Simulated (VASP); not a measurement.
# HoSiI4 in VASP: further runs

Runs on HoSiI4. Level: PBE. Tasks: single point.

Program: VASP 6.6.1. These are calculated values, not measurements. Logs are shortened: lines on timing, memory, paths and dates and some standing lists are left out, and cuts for length are marked.

**1. The cell of the first run**

The structure is tetragonal, space group P4/mmm (No. 123). The conventional cell has a = 4.175 Å, b = 4.175 Å, c = 14.839 Å, α = 90.00°, β = 90.00°, γ = 90.00°. Within 3.9 Å of Ho (site symmetry 4/mmm) lie 4 I at 2.95 Å. Within 3.9 Å of Si (site symmetry 4/mmm) lie 4 I at 2.95 Å. Within 4.0 Å of I (site symmetry 4/mmm) lie 4 Si at 2.95 Å and 2 I at 3.98 Å. I (site symmetry 4mm) has 6 I at 3.44 to 4.18 Å and 4 Ho at 4.53 Å within 4.6 Å. I (site symmetry 4/mmm) has 4 Ho at 2.95 Å and 2 I at 3.44 Å within 3.9 Å.

The cell was built from a structure type or drawn by symmetry, and may not be a known phase.

**2. Single point, PBE**

Input file INCAR:

```
PREC = Accurate
ENCUT = 500
EDIFF = 1E-6
ISMEAR = 0
SIGMA = 0.2
LREAL = False
LASPH = True
NELM = 200
ALGO = Normal
ISIF = 2
LWAVE = False
LCHARG = True
GGA = PE
LELF = True
LVHAR = True
NBANDS = 30
GGA_COMPAT = False
LMAXMIX = 6
```

Input file KPOINTS:

```
regular mesh
0
Gamma
  3 3 2
```

Input file POSCAR:

```
HoSiI4
1.0
    4.1753249224      0.0000000000      0.0000000000
    0.0000000000      4.1753249224      0.0000000000
    0.0000000000      0.0000000000     14.8386461116
Ho Si I
1 1 4
Direct
    0.5000000000      0.5000000000      0.0000000000
    0.5000000000      0.5000000000      0.5000000000
    0.0000000000      0.0000000000      0.5000000000
    0.0000000000      0.0000000000      0.7681604469
    0.0000000000      0.0000000000      0.2318395531
    0.0000000000      0.0000000000      0.0000000000
```

Potentials or basis: VASP PAW PBE potentials, release 64 (Ho_3, Si, I), 4f in core.

Launch:

```sh
> cat potpaw_PBE.64/Ho_3/POTCAR potpaw_PBE.64/Si/POTCAR potpaw_PBE.64/I/POTCAR > POTCAR
> mpirun -np 1 vasp_std > vasp.out
```

OUTCAR:

```text
PREC = Accurate
   ENCUT = 500
   EDIFF = 1E-6
   ISMEAR = 0
   LREAL = False
   LASPH = True
   NELM = 200
   ISIF = 2
   GGA = PE

 ion  position               nearest neighbor table
   1  0.500  0.500  0.000-   6 2.95   6 2.95   6 2.95   6 2.95
   2  0.500  0.500  0.500-   3 2.95   3 2.95   3 2.95   3 2.95
   3  0.000  0.000  0.500-   2 2.95   2 2.95   2 2.95   2 2.95
   4  0.000  0.000  0.768-   6 3.44
   5  0.000  0.000  0.232-   6 3.44
   6  0.000  0.000  0.000-   1 2.95   1 2.95   1 2.95   1 2.95   5 3.44   4 3.44

  LATTYP: Found a simple tetragonal cell.
 ALAT       =     4.1753249224
 C/A-ratio  =     3.5538901492

  Lattice vectors:

 A1 = (   4.1753249224,   0.0000000000,   0.0000000000)
 A2 = (   0.0000000000,   4.1753249224,   0.0000000000)
 A3 = (   0.0000000000,   0.0000000000,  14.8386461116)

Analysis of symmetry for initial positions (statically):
=====================================================================
 Subroutine PRICEL returns:
 Original cell was already a primitive cell.

 Routine SETGRP: Setting up the symmetry group for a
 simple tetragonal supercell.

 Subroutine GETGRP returns: Found 16 space group operations
 (whereof 16 operations were pure point group operations)
 out of a pool of 16 trial point group operations.

The static configuration has the point symmetry D_4h.

Analysis of symmetry for dynamics (positions and initial velocities):
=====================================================================
 Subroutine PRICEL returns:
 Original cell was already a primitive cell.

 Routine SETGRP: Setting up the symmetry group for a
 simple tetragonal supercell.

 Subroutine GETGRP returns: Found 16 space group operations
 (whereof 16 operations were pure point group operations)
 out of a pool of 16 trial point group operations.

The dynamic configuration has the point symmetry D_4h.

 Subroutine INISYM returns: Found 16 space group operations
 (whereof 16 operations are pure point group operations),
 and found     1 'primitive' translations

----------------------------------------------------------------------------------------

                                     Primitive cell

  volume of cell :     258.6871

  direct lattice vectors                    reciprocal lattice vectors
     4.175324922  0.000000000  0.000000000     0.239502319  0.000000000  0.000000000
     0.000000000  4.175324922  0.000000000     0.000000000  0.239502319  0.000000000
     0.000000000  0.000000000 14.838646112     0.000000000  0.000000000  0.067391593

  length of vectors
     4.175324922  4.175324922 14.838646112     0.239502319  0.239502319  0.067391593

  position of ions in fractional coordinates (direct lattice)
     0.500000000  0.500000000  0.000000000
     0.500000000  0.500000000  0.500000000
     0.000000000  0.000000000  0.500000000
     0.000000000  0.000000000  0.768160447
     0.000000000  0.000000000  0.231839553
     0.000000000  0.000000000  0.000000000

  ion indices of the primitive-cell ions
   primitive index   ion index
                 1           1
                 2           2
                 3           3
                 4           4
                 5           5
                 6           6

----------------------------------------------------------------------------------------

 KPOINTS: regular mesh

Automatic generation of k-mesh.
 Grid dimensions read from file:
 generate k-points for:    3    3    2

 Generating k-lattice:

  Cartesian coordinates                     Fractional coordinates (reciprocal lattice)
     0.079834106  0.000000000  0.000000000     0.333333333  0.000000000  0.000000000
     0.000000000  0.079834106  0.000000000     0.000000000  0.333333333  0.000000000
     0.000000000  0.000000000  0.033695797     0.000000000  0.000000000  0.500000000

  Length of vectors
     0.079834106  0.079834106  0.033695797

  Shift w.r.t. Gamma in fractional coordinates (k-lattice)
     0.000000000  0.000000000  0.000000000

 Subroutine IBZKPT returns following result:
 ===========================================

 Found      6 irreducible k-points:

 Following reciprocal coordinates:
            Coordinates               Weight
  0.000000  0.000000  0.000000      1.000000
  0.333333  0.000000  0.000000      4.000000
  0.333333  0.333333  0.000000      4.000000
  0.000000  0.000000  0.500000      1.000000
  0.333333  0.000000  0.500000      4.000000
  0.333333  0.333333  0.500000      4.000000
   k-points           NKPTS =      6   k-points in BZ     NKDIM =      6   number of bands    NBANDS=     30
   number of dos      NEDOS =    301   number of ions     NIONS =      6
   total plane-waves  NPLWV =  97200
   dimension x,y,z NGX =    30 NGY =   30 NGZ =  108
   dimension x,y,z NGXF=    60 NGYF=   60 NGZF=  216
   ions per type =               1   1   4
   NGX,Y,Z   is equivalent  to a cutoff of  11.94, 11.94, 12.10 a.u.
   NGXF,Y,Z  is equivalent  to a cutoff of  23.89, 23.89, 24.20 a.u.
 SYSTEM =  unknown system
   PREC   = accura    normal or accurate (medium, high low for compatibility)
   ISTART =      0    job   : 0-new  1-cont  2-samecut
   ICHARG =      2    charge: 1-file 2-atom 10-const
   ISPIN  =      1    spin polarized calculation?
   LNONCOLLINEAR =      F non collinear calculations
   LSORBIT =      F    spin-orbit coupling
   LASPH  =      T    aspherical Exc in radial PAW
   ENCUT  =  500.0 eV  36.75 Ry    6.06 a.u.   7.61  7.61 27.05*2*pi/ulx,y,z
   NELM   =    200;   NELMIN=  2; NELMDL= -5     # of ELM steps
   EDIFF  = 0.1E-05   stopping-criterion for ELM
   LREAL  =      F    real-space projection
   EDIFFG = 0.1E-04   stopping-criterion for IOM
   NSW    =      0    number of steps for IOM
   IBRION =     -1    ionic relax: 0-MD 1-quasi-New 2-CG
   NFREE  =      0    steps in history (QN), initial steepest desc. (CG)
   ISIF   =      2    stress and relaxation
   ISYM   =      2    0-nonsym 1-usesym 2-fastsym
   POTIM  = 0.5000    time-step for ionic-motion
   TEBEG  =    0.0;   TEEND  =   0.0 temperature during run
   PSTRESS=    0.0 pullay stress
   NELECT =      41.0000    total number of electrons
   NUPDOWN=      -1.0000    fix difference up-down
   EMIN   =  10.00;   EMAX   =-10.00  energy-range for DOS
   EFERMI =   0.00;   METHOD = LEGACY
   ISMEAR =     0;   SIGMA  =   0.20  broadening in eV -4-tet -1-fermi 0-gaus
   EFERMI_NEDOS =   21; number of points for ismear=-14 and -15
   IALGO  =     38    algorithm
   IMIX   =      4    mixing-type and parameters
     AMIX     =   0.40;   BMIX     =  1.00
     AMIX_MAG =   1.60;   BMIX_MAG =  1.00
  volume/ion in A,a.u.               =      43.11       290.95
  Fermi-wavevector in a.u.,A,eV,Ry     =   0.885954  1.674210 10.679410  0.784914
  Thomas-Fermi vector in A             =   2.007056
   LORBIT       =      0    0 simple, 1 ext, 2 COOP (PROOUT), +10 PAW based schemes
   GGA     = PE    functional components
   LHFCALC =     F    Hartree Fock is set to
   AEXX    =    0.0000 exact exchange contribution
   IVDW    =     0    specifies the selected vdW correction
   LEPSILON=     F    determine dielectric tensor
   LRPA    =     F    only Hartree local field effects (RPA)
 non-spin polarized calculation
 Gauss-broadening in eV      SIGMA  =   0.20
  energy-cutoff  :      500.00
  volume of cell :      258.69
 maximum number of plane-waves:      6590
 NGX is ok and might be reduce to    30
   NGX = 15   NGY = 15   NGZ = 55

 number of electron      40.9999989 magnetization

 Free energy of the ion-electron system (eV)
  ---------------------------------------------------
  ext. energy  EPLUGINS =         0.00000000
  ---------------------------------------------------
  free energy    TOTEN  =       -14.16969772 eV

  energy without entropy =      -13.90177972  energy(sigma->0) =      -14.03573872

 E-fermi :   2.6586     XC(G=0):  -7.7032

 val. band max:        2.5752357163   @ k =   0.3333   0.0000   0.0000
 cond. band min:       2.6600661132   @ k =   0.3333   0.0000   0.5000
 fundamental gap:      0.0848303970
 Fermi energy:         2.6585964533

 k-point     1 :       0.0000    0.0000    0.0000
  band No.  band energies     occupation
      1     -23.6396      2.00000
      2     -23.4614      2.00000
      3     -23.4614      2.00000
      4     -12.8225      2.00000
      5     -11.8076      2.00000
      6      -8.7642      2.00000
[... 22 lines left out ...]
     29       5.7859      0.00000
     30       5.7859      0.00000

 k-point     2 :       0.3333    0.0000    0.0000
  band No.  band energies     occupation
      1     -23.6351      2.00000
      2     -23.5374      2.00000
      3     -23.4467      2.00000
      4     -12.3869      2.00000
      5     -11.4692      2.00000
      6      -8.6155      2.00000
[... 22 lines left out ...]
     29       5.7484      0.00000
     30       6.1823      0.00000

 k-point     3 :       0.3333    0.3333    0.0000
  band No.  band energies     occupation
      1     -23.6313      2.00000
      2     -23.5175      2.00000
      3     -23.5111      2.00000
      4     -12.3814      2.00000
      5     -11.2076      2.00000
      6      -8.4709      2.00000
[... 22 lines left out ...]
     29       6.4799      0.00000
     30       6.7826      0.00000

 k-point     4 :       0.0000    0.0000    0.5000
  band No.  band energies     occupation
      1     -23.6396      2.00000
      2     -23.4614      2.00000
      3     -23.4614      2.00000
      4     -12.8225      2.00000
      5     -11.8076      2.00000
      6      -8.7573      2.00000
[... 22 lines left out ...]
     29       5.7859      0.00000
     30       5.7863      0.00000

 k-point     5 :       0.3333    0.0000    0.5000
  band No.  band energies     occupation
      1     -23.6351      2.00000
      2     -23.5374      2.00000
      3     -23.4467      2.00000
      4     -12.3869      2.00000
      5     -11.4692      2.00000
      6      -8.6091      2.00000
[... 22 lines left out ...]
     29       5.7217      0.00000
     30       6.1885      0.00000

 k-point     6 :       0.3333    0.3333    0.5000
  band No.  band energies     occupation
      1     -23.6313      2.00000
      2     -23.5175      2.00000
      3     -23.5111      2.00000
      4     -12.3813      2.00000
      5     -11.2076      2.00000
      6      -8.4648      2.00000
[... 22 lines left out ...]
     29       6.4957      0.00000
     30       6.7867      0.00000

------------------------ aborting loop because EDIFF is reached ----------------------------------------

  FORCE on cell =-STRESS in cart. coord.  units (eV):
  Direction    XX          YY          ZZ          XY          YZ          ZX
  --------------------------------------------------------------------------------------
  -------------------------------------------------------------------------------------
  Total        0.0561987      0.0561987      1.1670437      0.0000000      0.0000000      0.0000000
  in kB        0.3480662      0.3480662      7.2280785      0.0000000      0.0000000      0.0000000
  external PRESSURE =       2.6414036 kB  Pullay stress =       0.0000000 kB

 VOLUME and BASIS-vectors are now :
 -----------------------------------------------------------------------------
  energy-cutoff  :      500.00
  volume of cell :      258.69
      direct lattice vectors                 reciprocal lattice vectors
     4.175324922  0.000000000  0.000000000     0.239502319  0.000000000  0.000000000
     0.000000000  4.175324922  0.000000000     0.000000000  0.239502319  0.000000000
     0.000000000  0.000000000 14.838646112     0.000000000  0.000000000  0.067391593

 POSITION                                       TOTAL-FORCE (eV/Angst)
 -----------------------------------------------------------------------------------
      2.08766      2.08766      0.00000         0.000000      0.000000      0.000000
      2.08766      2.08766      7.41932         0.000000      0.000000      0.000000
      0.00000      0.00000      7.41932         0.000000      0.000000      0.000000
      0.00000      0.00000     11.39846         0.000000      0.000000     -0.017726
      0.00000      0.00000      3.44019         0.000000      0.000000      0.017726
      0.00000      0.00000      0.00000         0.000000      0.000000      0.000000
 -----------------------------------------------------------------------------------
    total drift:                                0.000000      0.000000      0.000000

  FREE ENERGIE OF THE ION-ELECTRON SYSTEM (eV)
  ---------------------------------------------------
  free  energy   TOTEN  =       -14.1696977177 eV

  energy  without entropy=      -13.9017797169  energy(sigma->0) =      -14.03573872
```

Wall time 41 s (1 thread of Intel Xeon 6975P-C (Granite Rapids), shared host); peak memory 0.31 GiB.

Results:

* Free energy: -14.1697 eV
* Pressure: 0.3 GPa
* Largest force: 0.018 eV/Å
* Band gap on the k mesh: zero (an odd number of electrons rules out a gap without spin polarisation)

Forces in eV/Å, atoms in the order of the input:
```
Ho   0.000  0.000  0.000
Si   0.000  0.000  0.000
I    0.000  0.000  0.000
I    0.000  0.000 -0.018
I    0.000  0.000  0.018
I    0.000  0.000  0.000
```

Stress tensor (GPa, compression positive):
```
0.03 0.00 0.00
0.00 0.03 0.00
0.00 0.00 0.72
```

Caveat: the k points lie up to 0.50 Å⁻¹ apart, too coarse for converged energies and pressures of a metal; spin-orbit coupling is left out, which moves the levels of the heavy elements; this functional lacks dispersion, which binds the layers, so the pressure and a relaxed spacing across them are unreliable; the 4f electrons are frozen in the core, so they carry no moment and show no levels; an odd number of electrons without spin polarisation forces a metal; a magnetic or distorted state may lie lower; the run has no spin polarisation. Spin polarisation is off, so any magnetic state and its effect on volume and gap are missing.

**3. Single point, PBE**

This run uses another cell than the first one, of 36.91 Å³/atom.

Input file INCAR:

```
  ALGO = Normal
  EDIFF = 1E-6
  ENCUT = 500
  GGA = PE
  GGA_COMPAT = F
  ISIF = 2
  ISMEAR = 0
  LASPH = T
  LCHARG = F
  LMAXMIX = 6
  LREAL = F
  LWAVE = F
  NBANDS = 30
  NELM = 200
  PREC = Accurate
  SIGMA = 0.2
```

Input file KPOINTS:

```
k-points
0
Gamma
  3 3 2
```

Input file POSCAR:

```
HoSiI4
1.0
    4.3370146642     -4.2701226480      0.2874267025
    4.3370146642      4.2701226480      0.2874267025
   -0.4215635966      0.0000000000      5.9518673485
Ho Si I
1 1 4
Direct
    0.5000000000      0.5000000000      0.0000000000
    0.0000000000      0.0000000000      0.0000000000
    0.0000000000      0.5000000000      0.0000000000
    0.5000000000      0.0000000000      0.0000000000
    0.5000000000      0.5000000000      0.5000000000
    0.0000000000      0.0000000000      0.5000000000
```

Potentials or basis: VASP PAW PBE potentials, release 64 (Ho_3, Si, I), 4f in core.

Launch:

```sh
> cat potpaw_PBE.64/Ho_3/POTCAR potpaw_PBE.64/Si/POTCAR potpaw_PBE.64/I/POTCAR > POTCAR
> mpirun -np 1 vasp_std > vasp.out
```

Wall time 33 s (1 thread of Intel Xeon 6975P-C (Granite Rapids), shared host); peak memory 0.34 GiB.

It converged, with:

```
Free energy            : -18.4802 eV
Pressure               : 0.1 GPa
Band gap on the k mesh : zero (an odd number of electrons rules out a gap without spin polarisation)
```

Stress tensor (GPa, compression positive):
```
0.04 0.00 0.04
0.00 0.23 0.00
0.04 0.00 0.02
```

Levels at points of the mesh, in eV from the Fermi level:
| k point | band 17 | band 18 | band 19 | band 20 | band 21 | band 22 | band 23 | band 24 |
| --- | --- | --- | --- | --- | --- | --- | --- | --- |
| (0.00, 0.00, 0.00) | -2.90 | -2.61 | -1.63 | -1.57 | -0.46 | -0.01 | -0.01 | 0.68 |
| (0.00, 0.00, 0.50) | -3.56 | -1.94 | -1.86 | -1.42 | -0.41 | 0.35 | 0.79 | 1.05 |

Caveat: the k points lie up to 0.53 Å⁻¹ apart, too coarse for converged energies and pressures of a metal; spin-orbit coupling is left out, which moves the levels of the heavy elements; the 4f electrons are frozen in the core, so they carry no moment and show no levels; an odd number of electrons without spin polarisation forces a metal; a magnetic or distorted state may lie lower; the run has no spin polarisation.
